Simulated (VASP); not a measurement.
# H23C2NO10 in VASP: a series of runs, part 3 of 3

VASP 6.6.1. The steps go on from the part before.

## (4) Single point, PBE+D3(BJ)

The input, INCAR:

```
SYSTEM = H23C2NO10
PREC = Accurate
ENCUT = 520
EDIFF = 1E-6
ISMEAR = -1
SIGMA = 0.02
LREAL = Auto
LASPH = .TRUE.
NELM = 120
ALGO = Normal
ISIF = 2
LWAVE = .FALSE.
LCHARG = .FALSE.
GGA = PE
IVDW = 12
NBANDS = 72
GGA_COMPAT = .FALSE.
```

The input, KPOINTS:

```
regular mesh
0
G
  1 1 1
  0 0 0
```

The input, POSCAR:

```
H23C2NO10
1.0
    7.2873620000      0.0000000000      0.0000000000
    0.0000000000      7.2873620000      0.0000000000
    0.0000000000      0.0000000000      7.2873620000
O H C N
10 23 2 1
Direct
    0.0946158569      0.6716971107      0.7952123141
    0.2978032380      0.0117600855      0.7527140823
    0.0800289597      0.1101907659      0.4689900131
    0.0528037443      0.3345929570     -0.0000274448
    0.6782289668      0.0949451942      0.1010104891
    0.2517371856      0.9164496014      0.1691833067
    0.5128193165      0.5764774688      0.7102021280
    0.7401032088      0.8017030031      0.9053344681
    0.4472537525      0.3610222739      0.0132558256
    0.5753247883      0.9061166441      0.5056150634
    0.1514814277      0.7913014339      0.7686869405
    0.0384775725      0.6335488754      0.6699543676
    0.2181722275      0.0610920660      0.6514565902
    0.4224436771     -0.0011938477      0.7070185343
    0.1017377756      0.2409788343      0.4322689061
    0.1290727701      0.0426080110      0.3558489341
    0.0281720601      0.4531406564     -0.0468482285
    0.1048115903      0.2624269249     -0.0949040270
    0.7115194771     -0.0163845298      0.0255785290
    0.7626765351      0.1877634184      0.0732501007
    0.2802660277      0.9415890140      0.0354723698
    0.3477527259      0.8371204834      0.2141790129
    0.4857999369      0.4756453707      0.8080976353
    0.3930914918      0.6103992089      0.6739201374
    0.8766821245      0.7877198910      0.8690113103
    0.6669354425      0.7247753028      0.8170034644
    0.5226308231      0.2578573701      0.0577026364
    0.3138721529      0.3209803493      0.0369132204
    0.6418371971      0.9952572687      0.4274935155
    0.6674157260      0.9063499247      0.6084643524
    0.6818791217      0.4587119454      0.2188309020
    0.6927884192      0.6807401636      0.2918065550
    0.8250173382      0.6117302804      0.0943962987
    0.7791571216      0.5715099648      0.2302204831
    0.9251907618      0.5346241891      0.3455845888
    1.0383455632      0.5174300385      0.4540051668
```

Potentials or basis: VASP PAW PBE potentials, release 64 (O, H, C, N).

Launch:

```console
$ cat potpaw_PBE.64/O/POTCAR potpaw_PBE.64/H/POTCAR potpaw_PBE.64/C/POTCAR potpaw_PBE.64/N/POTCAR > POTCAR
$ mpirun -np 1 vasp_gam > vasp.out
```

OUTCAR:

```text
SYSTEM = H23C2NO10
   PREC = Accurate
   ENCUT = 520
   EDIFF = 1E-6
   ISMEAR = -1
   LREAL = Auto
   LASPH = .TRUE.
   NELM = 120
   ISIF = 2
   GGA = PE
   IVDW = 12
 IVDW          = 12

 ion  position               nearest neighbor table
   1  0.095  0.672  0.795-  11 0.98  12 1.04
   2  0.298  0.012  0.753-  14 0.97  13 1.01
   3  0.080  0.110  0.469-  15 1.00  16 1.02
   4  0.053  0.335  1.000-  17 0.95  18 0.95
   5  0.678  0.095  0.101-  20 0.94  19 1.01
   6  0.252  0.916  0.169-  22 0.97  21 1.01
   7  0.513  0.576  0.710-  24 0.94  23 1.04
   8  0.740  0.802  0.905-  26 1.01  25 1.03
   9  0.447  0.361  0.013-  27 0.99  28 1.03
  10  0.575  0.906  0.506-  29 0.99  30 1.01
  11  0.151  0.791  0.769-   1 0.98
  12  0.038  0.634  0.670-   1 1.04
  13  0.218  0.061  0.651-   2 1.01
  14  0.422  0.999  0.707-   2 0.97
  15  0.102  0.241  0.432-   3 1.00
  16  0.129  0.043  0.356-   3 1.02
[... 15 lines left out ...]
  32  0.693  0.681  0.292-  34 1.11
  33  0.825  0.612  0.094-  34 1.09
  34  0.779  0.572  0.230-  33 1.09  31 1.09  32 1.11  35 1.38
  35  0.925  0.535  0.346-  36 1.15  34 1.38
  36  0.038  0.517  0.454-  35 1.15

  LATTYP: Found a simple cubic cell.
 ALAT       =     7.2873620000

  Lattice vectors:

 A1 = (   7.2873620000,   0.0000000000,   0.0000000000)
 A2 = (   0.0000000000,   7.2873620000,   0.0000000000)
 A3 = (   0.0000000000,   0.0000000000,   7.2873620000)

Analysis of symmetry for initial positions (statically):
=====================================================================
 Subroutine PRICEL returns:
 Original cell was already a primitive cell.

 Routine SETGRP: Setting up the symmetry group for a
 simple cubic supercell.

 Subroutine GETGRP returns: Found  1 space group operations
 (whereof  1 operations were pure point group operations)
 out of a pool of 48 trial point group operations.
[... 180 lines left out ...]
  volume/ion in A,a.u.               =      10.75        72.54
  Fermi-wavevector in a.u.,A,eV,Ry     =   1.028636  1.943839 14.396206  1.058091
  Thomas-Fermi vector in A             =   2.162642
   LORBIT       =      0    0 simple, 1 ext, 2 COOP (PROOUT), +10 PAW based schemes
   GGA     = PE    functional components
   LHFCALC =     F    Hartree Fock is set to
   AEXX    =    0.0000 exact exchange contribution
   IVDW    =    12    specifies the selected vdW correction
   LEPSILON=     F    determine dielectric tensor
   LRPA    =     F    only Hartree local field effects (RPA)
 non-spin polarized calculation
  energy-cutoff  :      520.00
  volume of cell :      387.00
 maximum number of plane-waves:      5198
 NGX is ok and might be reduce to    54

 number of electron      95.9999991 magnetization

 Free energy of the ion-electron system (eV)
  ---------------------------------------------------
  ext. energy  EPLUGINS =         0.00000000
  ---------------------------------------------------
  free energy    TOTEN  =      -182.17992306 eV

  energy without entropy =     -182.17992306  energy(sigma->0) =     -182.17992306

 E-fermi :  -3.0912     XC(G=0):  -6.6661

 val. band max:       -3.6092530567   @ k =   0.0000   0.0000   0.0000
 cond. band min:       1.0864449546   @ k =   0.0000   0.0000   0.0000
 fundamental gap:      4.6956980113
 Fermi energy:        -3.0911924887

 k-point     1 :       0.0000    0.0000    0.0000
  band No.  band energies     occupation
      1     -22.8422      2.00000
      2     -22.4304      2.00000
      3     -22.2634      2.00000
      4     -22.1265      2.00000
      5     -22.0284      2.00000
      6     -21.8173      2.00000
[... 52 lines left out ...]
     59       5.5359      0.00000
     60       5.6645      0.00000
 [bands above 60 left out]

------------------------ aborting loop because EDIFF is reached ----------------------------------------

 Edisp (eV)   -1.27231

 E8    (eV) :    -0.2680

  FORCE on cell =-STRESS in cart. coord.  units (eV):
  Direction    XX          YY          ZZ          XY          YZ          ZX
  --------------------------------------------------------------------------------------
  -------------------------------------------------------------------------------------
  Total       0.00861     1.40464    -1.84747    -2.81319    -1.42534     3.84170
  in kB       0.03566     5.81520    -7.64851   -11.64657    -5.90090    15.90463
  external pressure =       -0.60 kB  Pullay stress =        0.00 kB

 VOLUME and BASIS-vectors are now :
 -----------------------------------------------------------------------------
  energy-cutoff  :      520.00
  volume of cell :      387.00
      direct lattice vectors                 reciprocal lattice vectors
     7.287362000  0.000000000  0.000000000     0.137223868  0.000000000  0.000000000
     0.000000000  7.287362000  0.000000000     0.000000000  0.137223868  0.000000000
     0.000000000  0.000000000  7.287362000     0.000000000  0.000000000  0.137223868

 POSITION                                       TOTAL-FORCE (eV/Angst)
 -----------------------------------------------------------------------------------
      0.68950      4.89490      5.79500        -1.386523     -0.131403     -1.436202
      2.17020      0.08570      5.48530        -1.007520     -0.028933      0.840338
      0.58320      0.80300      3.41770         0.765821      0.303056     -1.550972
      0.38480      2.43830      7.28716        -0.447570     -1.157303      1.909164
      4.94250      0.69190      0.73610        -1.152731     -1.487352      0.719998
      1.83450      6.67850      1.23290        -0.216189      0.497659     -1.342296
[... 28 lines left out ...]
      6.74220      3.89600      2.51840        -0.404452      0.125951      0.182015
      0.27944      3.77070      3.30850         1.647453     -0.390827      1.279331
 -----------------------------------------------------------------------------------
    total drift:                                0.007475     -0.008623     -0.004637

  FREE ENERGIE OF THE ION-ELECTRON SYSTEM (eV)
  ---------------------------------------------------
  free  energy   TOTEN  =      -183.4522285290 eV

  energy  without entropy=     -183.4522285290  energy(sigma->0) =     -183.45222853
```

OSZICAR:

```text
N       E                     dE             d eps       ncg     rms          rms(c)
DAV:   1     0.761566372612E+03    0.76157E+03   -0.51192E+04   144   0.122E+03
DAV:   2    -0.118509263958E+03   -0.88008E+03   -0.84385E+03   176   0.299E+02
DAV:   3    -0.199467236550E+03   -0.80958E+02   -0.80436E+02   184   0.974E+01
DAV:   4    -0.200789696469E+03   -0.13225E+01   -0.13182E+01   176   0.140E+01
DAV:   5    -0.200813051688E+03   -0.23355E-01   -0.23339E-01   176   0.177E+00    0.260E+01
DAV:   6    -0.183155242477E+03    0.17658E+02   -0.54347E+01   168   0.261E+01    0.107E+01
DAV:   7    -0.182443416932E+03    0.71183E+00   -0.24797E+00   184   0.571E+00    0.654E+00
DAV:   8    -0.182178030187E+03    0.26539E+00   -0.78278E-01   168   0.381E+00    0.115E+00
DAV:   9    -0.182173711045E+03    0.43191E-02   -0.66488E-02   176   0.121E+00    0.486E-01
DAV:  10    -0.182178252728E+03   -0.45417E-02   -0.27042E-02   160   0.658E-01    0.258E-01
DAV:  11    -0.182179433777E+03   -0.11810E-02   -0.46079E-03   160   0.321E-01    0.111E-01
DAV:  12    -0.182179926217E+03   -0.49244E-03   -0.91742E-04   160   0.139E-01    0.482E-02
DAV:  13    -0.182179940723E+03   -0.14506E-04   -0.16654E-04   160   0.676E-02    0.150E-02
DAV:  14    -0.182179930929E+03    0.97931E-05   -0.26694E-05   184   0.234E-02    0.104E-02
DAV:  15    -0.182179924070E+03    0.68597E-05   -0.12560E-05   160   0.192E-02    0.457E-03
DAV:  16    -0.182179923065E+03    0.10050E-05   -0.24353E-06   160   0.922E-03    0.222E-03
DAV:  17    -0.182179923055E+03    0.95570E-08   -0.11656E-06   136   0.498E-03
   1 F= -.18345223E+03 E0= -.18345223E+03  d E =-.606057E-11
```

stdout:

```text
POSCAR found type information on POSCAR O H C N
 POSCAR found :  4 types and      36 ions
 scaLAPACK will be used
 LDA part: xc-table for (Slater+PW92), standard interpolation
 POSCAR, INCAR and KPOINTS ok, starting setup
 FFT: planning ... GRIDC
 FFT: planning ... GRID_SOFT
 FFT: planning ... GRID
 WAVECAR not read
 entering main loop
```

It took 1.7 min on 1 thread of Intel Xeon 8481C, shared host; peak memory 0.37 GiB.

What came out:

```yaml
Free_energy: -183.4522 eV
Pressure: -0.1 GPa
Largest_force: 2.683 eV/Å
Band_gap_on_the_k_mesh: 4.70 eV
Dispersion_energy_per_atom: -0.035 eV
```

Forces on the atoms (eV/Å):
```
O   -1.387 -0.131 -1.436
O   -1.008 -0.029  0.840
O    0.766  0.303 -1.551
O   -0.448 -1.157  1.909
O   -1.153 -1.487  0.720
O   -0.216  0.498 -1.342
O    1.248 -1.778  1.574
O    1.726  0.048 -1.198
O   -1.978 -0.091  0.314
O    1.841  0.891  0.619
H    0.502  0.222  0.136
H    1.075  0.155  1.357
H    0.420 -0.152 -0.229
H   -0.064  0.026 -0.535
H   -0.335 -0.798  0.522
H   -0.352  0.423  1.053
H    0.167  1.472 -0.902
H    0.347 -0.645 -1.270
H   -0.333  0.372  0.044
H    1.903  1.209 -0.446
H   -0.222 -0.217  1.297
H    0.294 -0.164  0.049
H    0.404  1.096 -0.724
H   -1.378  0.615 -0.535
H   -1.537 -0.198  0.317
H   -0.247 -0.115  0.356
H   -0.090 -0.530 -0.237
H    1.794  0.867 -0.237
H   -0.641 -0.164 -0.353
H   -0.846 -0.508 -0.549
H   -0.025 -0.444 -0.093
H    0.379  0.110 -0.127
H   -0.152  0.220 -0.193
C   -1.701  0.349 -0.610
C   -0.404  0.126  0.182
N    1.647 -0.391  1.279
```

Caveat: the k points lie up to 0.86 Å⁻¹ apart.

## (5) Summary

| cell | gap on the mesh (eV) | pressure (GPa) | largest force (eV/Å) |
| --- | --- | --- | --- |
| as given, atomic positions A | 4.30 | 0.3 | 3.84 |
| as given, atomic positions B | 4.04 | -1.4 | 3.06 |
| as given, atomic positions C | 4.70 | -0.1 | 2.68 |

Alike in all rows: task single point; level PBE+D3(BJ); potentials or basis VASP PAW PBE potentials, release 64 (O, H, C, N); no spin polarisation; k mesh 1 × 1 × 1; cutoff (eV) 520; smearing fermi-dirac 0.02 eV.

Caveats: all runs use coarse meshes.

Total energies depend on the potentials used, so only differences within one code and one set of settings carry meaning.
